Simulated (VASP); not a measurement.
# Cu (I4/mmm) in VASP: notebook

Cu is run at these levels: PBE; tasks: single point.

Program: VASP 6.6.1. These are calculated values, not measurements. Logs are shortened: lines on timing, memory, paths and dates and some standing lists are left out, and cuts for length are marked.

## (1) The cell of the first run

It takes space group I4/mmm (No. 139, tetragonal). Conventional cell: a = 2.515 Å, b = 2.515 Å, c = 3.673 Å, α = 90.00°, β = 90.00°, γ = 90.00°. Within 3.3 Å of Cu (site symmetry 4/mmm) lie 12 Cu at 2.52 to 2.56 Å.

## (2) Single point, PBE (biaxial strain in the a-b plane: -2.0 %)

File INCAR:

```
SYSTEM = Cu
PREC     = Accurate       ! precision mode
ENCUT    = 520            ! plane-wave cutoff, eV
EDIFF    = 1E-6           ! SCF threshold, eV
ISMEAR   = 0              ! smearing method
SIGMA    = 0.1            ! smearing width, eV
LREAL    = .False.        ! projectors in reciprocal space
LASPH    = .True.         ! aspherical terms in the spheres
NELM     = 80             ! most SCF steps
ALGO     = Fast           ! electronic algorithm
ISIF     = 2              ! what is computed and relaxed
LWAVE    = .False.        ! write WAVECAR
LCHARG   = .False.        ! write CHGCAR
GGA      = PE             ! functional
NBANDS   = 18             ! bands
```

File KPOINTS:

```
Automatic mesh
0
Gamma
  20 20 14
  0 0 0
```

File POSCAR:

```
Cu
1.0
    1.7786033770      1.7786033770      0.0000000000
   -1.7786033770      1.7786033770      0.0000000000
    0.0000000000      0.0000000000      3.6733604439
Cu
2
Direct
    0.0000000000      0.0000000000      0.0000000000
    0.5000000000      0.5000000000      0.5000000000
```

Potentials or basis: VASP PAW PBE potentials, release 64 (Cu).

Command:

```bash
$ cat potpaw_PBE.64/Cu/POTCAR > POTCAR
$ mpirun -np 1 vasp_std > vasp.out
```

OUTCAR:

```text
SYSTEM = Cu
   PREC = Accurate
   ENCUT = 520
   EDIFF = 1E-6
   ISMEAR = 0
   LREAL = .False.
   LASPH = .True.
   NELM = 80
   ISIF = 2
   GGA = PE

 ion  position               nearest neighbor table
   1  0.000  0.000  0.000-   2 2.56   2 2.56   2 2.56   2 2.56   2 2.56   2 2.56   2 2.56   2 2.56

   2  0.500  0.500  0.500-   1 2.56   1 2.56   1 2.56   1 2.56   1 2.56   1 2.56   1 2.56   1 2.56

  LATTYP: Found a simple tetragonal cell.
 ALAT       =     2.5153250178
 C/A-ratio  =     1.4603919644

  Lattice vectors:

 A1 = (   1.7786033770,   1.7786033770,   0.0000000000)
 A2 = (  -1.7786033770,   1.7786033770,   0.0000000000)
 A3 = (   0.0000000000,   0.0000000000,   3.6733604439)

Analysis of symmetry for initial positions (statically):
=====================================================================
 Subroutine PRICEL returns following result:

  LATTYP: Found a body centered tetragonal cell.
 ALAT       =     2.5153250178
 C/A-ratio  =     1.4603919644

  Lattice vectors:

 A1 = (   1.7786033770,   0.0000000000,  -1.8366802220)
 A2 = (  -1.7786033770,   0.0000000000,  -1.8366802219)
 A3 = (   0.0000000000,   1.7786033770,   1.8366802219)

   2 primitive cells build up your supercell.

 Routine SETGRP: Setting up the symmetry group for a
 simple tetragonal supercell.

 Subroutine GETGRP returns: Found 16 space group operations
 (whereof 16 operations were pure point group operations)
 out of a pool of 16 trial point group operations.

The static configuration has the point symmetry D_4h.

Analysis of symmetry for dynamics (positions and initial velocities):
=====================================================================
 Subroutine PRICEL returns following result:

  LATTYP: Found a body centered tetragonal cell.
 ALAT       =     2.5153250178
 C/A-ratio  =     1.4603919644

  Lattice vectors:

 A1 = (   1.7786033770,   0.0000000000,  -1.8366802220)
 A2 = (  -1.7786033770,   0.0000000000,  -1.8366802219)
 A3 = (   0.0000000000,   1.7786033770,   1.8366802219)

   2 primitive cells build up your supercell.

 Routine SETGRP: Setting up the symmetry group for a
 simple tetragonal supercell.

 Subroutine GETGRP returns: Found 16 space group operations
[... 89 lines left out ...]
   NGX,Y,Z   is equivalent  to a cutoff of  13.22, 13.22, 12.67 a.u.
   NGXF,Y,Z  is equivalent  to a cutoff of  26.44, 26.44, 25.34 a.u.
 SYSTEM =  Cu
   PREC   = accura    normal or accurate (medium, high low for compatibility)
   ISTART =      0    job   : 0-new  1-cont  2-samecut
   ICHARG =      2    charge: 1-file 2-atom 10-const
   ISPIN  =      1    spin polarized calculation?
   LNONCOLLINEAR =      F non collinear calculations
   LSORBIT =      F    spin-orbit coupling
   LASPH  =      T    aspherical Exc in radial PAW
   ENCUT  =  520.0 eV  38.22 Ry    6.18 a.u.   4.68  4.68  6.83*2*pi/ulx,y,z
   NELM   =     80;   NELMIN=  2; NELMDL= -5     # of ELM steps
   EDIFF  = 0.1E-05   stopping-criterion for ELM
   LREAL  =      F    real-space projection
   EDIFFG = 0.1E-04   stopping-criterion for IOM
   NSW    =      0    number of steps for IOM
   IBRION =     -1    ionic relax: 0-MD 1-quasi-New 2-CG
   NFREE  =      0    steps in history (QN), initial steepest desc. (CG)
   ISIF   =      2    stress and relaxation
   ISYM   =      2    0-nonsym 1-usesym 2-fastsym
   POTIM  = 0.5000    time-step for ionic-motion
   TEBEG  =    0.0;   TEEND  =   0.0 temperature during run
   PSTRESS=    0.0 pullay stress
   NELECT =      22.0000    total number of electrons
   NUPDOWN=      -1.0000    fix difference up-down
   EMIN   =  10.00;   EMAX   =-10.00  energy-range for DOS
   EFERMI =   0.00;   METHOD = LEGACY
   ISMEAR =     0;   SIGMA  =   0.10  broadening in eV -4-tet -1-fermi 0-gaus
   EFERMI_NEDOS =   21; number of points for ismear=-14 and -15
   IALGO  =     68    algorithm
   IMIX   =      4    mixing-type and parameters
     AMIX     =   0.40;   BMIX     =  1.00
     AMIX_MAG =   1.60;   BMIX_MAG =  1.00
  volume/ion in A,a.u.               =      11.62        78.42
  Fermi-wavevector in a.u.,A,eV,Ry     =   1.607429  3.037600 35.155115  2.583828
  Thomas-Fermi vector in A             =   2.703459
   LORBIT       =      0    0 simple, 1 ext, 2 COOP (PROOUT), +10 PAW based schemes
   GGA     = PE    functional components
   LHFCALC =     F    Hartree Fock is set to
   AEXX    =    0.0000 exact exchange contribution
   IVDW    =     0    specifies the selected vdW correction
   LEPSILON=     F    determine dielectric tensor
   LRPA    =     F    only Hartree local field effects (RPA)
 non-spin polarized calculation
 RMM-DIIS sequential band-by-band and
 Gauss-broadening in eV      SIGMA  =   0.10
  energy-cutoff  :      520.00
  volume of cell :       23.24
 maximum number of plane-waves:       645
 NGX is ok and might be reduce to    20

 number of electron      22.0000005 magnetization

 Free energy of the ion-electron system (eV)
  ---------------------------------------------------
  ext. energy  EPLUGINS =         0.00000000
  ---------------------------------------------------
  free energy    TOTEN  =        -7.44194024 eV

  energy without entropy =       -7.43851380  energy(sigma->0) =       -7.44022702

 E-fermi :   7.7922     XC(G=0): -12.8204

 val. band max:        7.7873882931   @ k =   0.5000   0.1500   0.0000
 cond. band min:       7.8004123385   @ k =   0.4000   0.2500   0.3571
 fundamental gap:      0.0130240454
 Fermi energy:         7.7921669256

 k-point     1 :       0.0000    0.0000    0.0000
  band No.  band energies     occupation
      1      -1.6871      2.00000
      2       2.7825      2.00000
      3       3.2908      2.00000
      4       4.6036      2.00000
      5       4.7651      2.00000
      6       4.7651      2.00000
[... 481 lines left out ...]
      5       4.8644      2.00000
      6       4.9585      2.00000
[... 10 lines left out ...]
     17      27.0597      0.00000
     18      30.2734      0.00000

 [... further k-points ...]
[... 5 lines left out ...]
  --------------------------------------------------------------------------------------
  -------------------------------------------------------------------------------------
  Total        0.9238444      0.9238444      0.5584906      0.0000000      0.0000000     -0.0000000
  in kB       63.6880025     63.6880025     38.5012373      0.0000000      0.0000000     -0.0000000
  external PRESSURE =      55.2924141 kB  Pullay stress =       0.0000000 kB

 VOLUME and BASIS-vectors are now :
 -----------------------------------------------------------------------------
  energy-cutoff  :      520.00
  volume of cell :       23.24
      direct lattice vectors                 reciprocal lattice vectors
     1.778603377  1.778603377  0.000000000     0.281119448  0.281119448  0.000000000
    -1.778603377  1.778603377  0.000000000    -0.281119448  0.281119448  0.000000000
     0.000000000  0.000000000  3.673360444     0.000000000  0.000000000  0.272230296

 POSITION                                       TOTAL-FORCE (eV/Angst)
 -----------------------------------------------------------------------------------
      0.00000      0.00000      0.00000        -0.000000      0.000000      0.000000
      0.00000      1.77860      1.83668         0.000000     -0.000000     -0.000000
 -----------------------------------------------------------------------------------
    total drift:                               -0.000000      0.000000      0.000000

  FREE ENERGIE OF THE ION-ELECTRON SYSTEM (eV)
  ---------------------------------------------------
  free  energy   TOTEN  =        -7.4419402441 eV

  energy  without entropy=       -7.4385137992  energy(sigma->0) =       -7.44022702
```

Run time: 4.3 min. Hardware: 1 thread of AMD EPYC 7R43 (Zen 3), shared host; peak memory 0.24 GiB.

Results:

```
Free energy            : -7.4419 eV
Pressure               : 5.5 GPa
Band gap on the k mesh : zero (bands 11 and 12 overlap by 8.21 eV)
```

Stress tensor (GPa, compression positive):
```
6.37 0.00 0.00
0.00 6.37 0.00
0.00 0.00 3.85
```

Levels at points of the mesh, in eV from the Fermi level:
| k point | band 7 | band 8 | band 9 | band 10 | band 11 | band 12 | band 13 | band 14 | band 15 | band 16 |
| --- | --- | --- | --- | --- | --- | --- | --- | --- | --- | --- |
| (0.00, 0.00, 0.00) | -2.32 | -2.16 | -1.67 | -1.52 | -1.52 | 1.03 | 6.66 | 13.72 | 13.72 | 18.17 |
| (0.50, 0.00, 0.00) | -2.55 | -2.55 | -2.21 | -2.21 | -0.21 | -0.21 | 9.52 | 9.52 | 10.61 | 10.61 |
| (0.50, 0.50, 0.00) | -1.56 | -1.56 | -1.45 | -1.45 | 1.72 | 1.72 | 7.51 | 7.51 | 12.93 | 12.93 |
| (0.00, 0.00, 0.50) | -2.37 | -2.37 | -2.37 | -2.37 | -1.92 | -1.92 | 17.61 | 17.61 | 17.61 | 17.61 |
| (0.50, 0.00, 0.50) | -1.69 | -1.69 | -1.63 | -1.63 | -1.05 | -1.05 | 3.84 | 3.84 | 20.79 | 20.79 |
| (0.50, 0.50, 0.50) | -2.29 | -2.29 | -1.45 | -1.45 | 6.29 | 6.29 | 6.29 | 6.29 | 8.56 | 8.56 |

Caveat: the cell differs from its parent crystal (biaxial strain in the a-b plane: -2.0 %); the cell stands under pressure.

## (3) Single point, PBE (biaxial strain in the a-b plane: -4.0 %, then relaxed in part)

File INCAR:

```
PREC = Accurate ; ENCUT = 520
EDIFF = 1E-6 ; ISMEAR = 0
SIGMA = 0.1 ; LREAL = False
LASPH = True ; NELM = 60
ALGO = Fast ; ISIF = 2
LWAVE = False ; LCHARG = False
GGA = PE ; NBANDS = 18
```

File KPOINTS:

```
regular mesh
0
Gamma
  20 20 14
```

File POSCAR:

```
Cu
1.0
    1.7423053489      1.7423053489      0.0000000000
   -1.7423053489      1.7423053489      0.0000000000
    0.0000000000      0.0000000000      3.8195678294
Cu
2
Direct
    0.0000000000      0.0000000000      0.0000000000
    0.5000000000      0.5000000000      0.5000000000
```

Potentials or basis: VASP PAW PBE potentials, release 64 (Cu).

Command:

```bash
$ cat potpaw_PBE.64/Cu/POTCAR > POTCAR
$ mpirun -np 1 vasp_std > vasp.out
```

It took 4.5 min on 1 thread of AMD EPYC 7R43 (Zen 3), shared host; peak memory 0.24 GiB.

Results (log left out):

* Free energy: -7.4121 eV
* Pressure: 6.4 GPa
* Band gap on the k mesh: zero (bands 11 and 12 overlap by 8.22 eV)

Stress tensor (GPa, compression positive):
```
8.97 0.00 0.00
0.00 8.97 0.00
0.00 0.00 1.40
```

Levels at points of the mesh, in eV from the Fermi level:
```
           k point  band 7  band 8  band 9  band 10  band 11  band 12  band 13  band 14  band 15  band 16
(0.00, 0.00, 0.00)   -2.51   -2.03   -1.66    -1.55    -1.55     0.26     5.68    14.73    14.73    19.03
(0.50, 0.00, 0.00)   -2.53   -2.53   -2.15    -2.15    -0.04    -0.04     9.05     9.05     9.89     9.89
(0.50, 0.50, 0.00)   -1.68   -1.68   -1.35    -1.35     2.17     2.17     8.06     8.06    12.49    12.49
(0.00, 0.00, 0.50)   -2.30   -2.30   -2.30    -2.30    -1.85    -1.85    15.95    15.95    18.30    18.30
(0.50, 0.00, 0.50)   -1.75   -1.75   -1.59    -1.59    -1.04    -1.04     3.88     3.88    19.30    19.30
(0.50, 0.50, 0.50)   -2.31   -2.31   -1.35    -1.35     6.37     6.37     6.37     6.37     8.93     8.93
```

Caveat: the cell differs from its parent crystal (biaxial strain in the a-b plane: -4.0 %, then relaxed in part); the stress differs along the axes, from 1 to 9 GPa.
